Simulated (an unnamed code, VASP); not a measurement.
One calculation of AlN, two programs

```
Al N
1.0
     0.00000    2.00509    2.00509
     2.00509    0.00000    2.00509
     2.00509    2.00509    0.00000
Al N
1 1
Direct
  0.50000 0.50000 0.50000
  0.00000 0.00000 0.00000
```

Alike in both runs: functional LDA; k mesh 8 × 8 × 8; occupations gaussian, width 0.02 eV; no spin polarisation.

The unnamed code relaxed the structure, and its values are those at the end. VASP's run is a single point on that final structure, the one shown.

```csv
,VASP,unnamed code
version,VASP 6.6.1,unnamed code
potentials or method,"VASP PAW LDA potentials, release 64 (Al, N), cutoff 600 eV","scalar-relativistic, plane waves, PAW"
valence electrons in the cell,8,8
```

The unnamed code gave:

| Item | Value |
| --- | --- |
| gap on the k mesh at the Fermi level (eV) | 4.71 |
| least direct gap on the mesh (eV) | 6.11 |
| pressure (GPa) | 0.0 |

Estimate VASP's values.

gap on the k mesh at the Fermi level (eV): 4.70; least direct gap on the mesh (eV): 6.13; pressure (GPa): 0.7.

LDA's correlation is that of Perdew and Zunger in VASP and of Perdew and Wang (1992) in the unnamed code.

Run times:

|  | unnamed code | VASP |
| --- | --- | --- |
| wall time | 0.98 s | not given |
| run on | 4 threads | 1 core |
| processor | Intel Xeon Platinum 8259CL (Skylake/Cascade Lake) | Intel Xeon 6975P-C (Granite Rapids) |
| launch command | `dft run input.yaml --threads 4 --pin off --max-ram 10240MiB --backend cpu --events-out ev --progress --plain --runs-dir out` | `mpirun -np 1 vasp_std > vasp.out` |

Each run was timed once on a host shared with other jobs, which can slow it. The unnamed code's time covers its whole relaxation, of 4 steps. The unnamed code was a development build.
